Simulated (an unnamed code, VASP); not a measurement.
One calculation of Hf2C, two programs

INCAR

```
SYSTEM = Hf2C
ALGO = Normal ; EDIFF = 1E-6
EDIFFG = -0.05 ; ENCUT = 600
GGA = PE ; IBRION = 2
ISIF = 3 ; ISMEAR = 0
LASPH = .TRUE. ; LCHARG = .FALSE.
LREAL = .FALSE. ; LWAVE = .FALSE.
NELM = 100 ; NSW = 80
PREC = Accurate ; SIGMA = 0.1
```

File KPOINTS:

```
k-points
0
G
  9 9 9
  0 0 0
```

Contents of POSCAR:

```
Hf2C
1.0
    1.6198304058      0.9352095208      5.0726187799
   -1.6198304058      0.9352095208      5.0726187799
    0.0000000000     -1.8704190416      5.0726187799
Hf C
2 1
Direct
    0.2452906731      0.2452906731      0.2452906731
    0.7547093269      0.7547093269      0.7547093269
    0.5000000000      0.5000000000      0.5000000000
```

Input for the unnamed code:

```yaml
crystal:
  lattice:
    - [1.6198304058, 0.9352095208, 5.0726187799]
    - [-1.6198304058, 0.9352095208, 5.0726187799]
    - [0.0, -1.8704190416, 5.0726187799]
  atoms:
    - { symbol: Hf, position: [0.2452906731, 0.2452906731, 0.2452906731] }
    - { symbol: Hf, position: [0.7547093269, 0.7547093269, 0.7547093269] }
    - { symbol: C, position: [0.5, 0.5, 0.5] }
basis:
  ecutwfc: 420
kpoints:
  mp_grid: { grid: [9, 9, 9] }
hamiltonian:
  xc: pbe
scf:
  occupations: { method: gaussian, width: 0.1 }
output:
  forces: true
  stress: true
  eigenvalues: true
relax:
  adjacent_minimum: "off"
  f_tol: 0.05
  max_steps: 60
  cell: { stress_tol: 0.5 }
```

Alike in both runs: task relaxation of cell and atoms; functional PBE; k mesh 9 × 9 × 9; occupations gaussian, width 0.1 eV; no spin polarisation.

|  | VASP | unnamed code |
| --- | --- | --- |
| version | VASP 6.6.1 | unnamed code |
| potentials or method | VASP PAW PBE potentials, release 64 (Hf_pv, C) | scalar-relativistic, plane waves, PAW |
| plane-wave cutoff (eV) | 600 | 420 |
| valence electrons in the cell | 24 | 56 |

|  | VASP | unnamed code | unnamed code less VASP |
| --- | --- | --- | --- |
| gap on the k mesh at the Fermi level, each at its own relaxed structure (eV) | none | none | - |
| relaxed volume (Å³/atom) | 16.36 | 16.44 | +0.078 |
| relaxed length of the cell vector where the two differ most in proportion (Å) | 5.588 | 5.591 | +0.0032 |

A gap of «none» marks a metal or a gap that the smearing closes. VASP's potentials hold 24 valence electrons a cell and the unnamed code's 56, so a difference there can come from the potentials and not from the codes.

Neither program's run includes spin-orbit coupling.

Run times:

|  | unnamed code | VASP |
| --- | --- | --- |
| wall time | 41 s | not given |
| run on | 1 thread | 1 core |
| processor | not recorded | Intel Xeon 8259CL |
| launch command | `dft run input.yaml --threads 1 --pin off --max-ram 1331MiB --backend cpu --events-out ev --progress --plain --runs-dir out` | `mpirun -np 1 vasp_std > vasp.out` |

Each run was timed once on a host shared with other jobs, which can slow it. The unnamed code's time covers its whole relaxation, of 5 steps. The unnamed code was a development build. These times show the scale of the cost.
